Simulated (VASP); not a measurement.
Here is a VASP 6.6.1 calculation.

File INCAR:

```
SYSTEM = BiB2Ir3
PREC = Accurate
ENCUT = 500
EDIFF = 1E-6
ISMEAR = -1
SIGMA = 0.1
LREAL = .False.
LASPH = .True.
NELM = 120
ALGO = Normal
ISIF = 2
LWAVE = .False.
LCHARG = .False.
GGA = PE
NBANDS = 33
GGA_COMPAT = .False.
```

Contents of KPOINTS:

```
Automatic mesh
0
Gamma
  4 4 6
  0 0 0
```

File POSCAR:

```
BiB2Ir3
1.0
    2.7412720000      4.7480220000      0.0000000000
   -2.7412720000      4.7480220000      0.0000000000
    0.0000000000      0.0000000000      3.0451960000
Ir B Bi
3 2 1
Direct
    0.5000000000      0.5000000000      0.5000000000
    0.5000000000      0.0000000000      0.5000000000
    0.0000000000      0.5000000000      0.5000000000
    0.3333000000      0.3334000000      0.0000000000
    0.6666000000      0.6667000000      0.0000000000
    0.0000000000      0.0000000000      0.0000000000
```

Potentials or basis: VASP PAW PBE potentials, release 64 (Ir, B, Bi_d).

Command:

```bash
$ cat potpaw_PBE.64/Ir/POTCAR potpaw_PBE.64/B/POTCAR potpaw_PBE.64/Bi_d/POTCAR > POTCAR
$ mpirun -np 1 vasp_std > vasp.out
```

**Question.** Estimate the band gap on the k mesh.

**Answer.** Zero (bands 24 and 25 overlap by 0.72 eV).

**Question.** Predict the pressure.

**Answer.** 15.2 GPa.

Forces on the atoms (eV/Å):
```
Ir   0.001  0.000  0.000
Ir  -0.001  0.001  0.000
Ir  -0.001 -0.001  0.000
B    0.001 -0.002  0.000
B    0.001  0.002  0.000
Bi  -0.001  0.000  0.000
```

Caveat: the stress differs along the axes, from 4 to 21 GPa; spin-orbit coupling is left out, which moves the levels of the heavy elements.

Cost: the PBE single point behind this (6 atoms in its input) took 69 s of wall time on one MPI rank of Intel Xeon 8481C. The host was shared with other jobs.
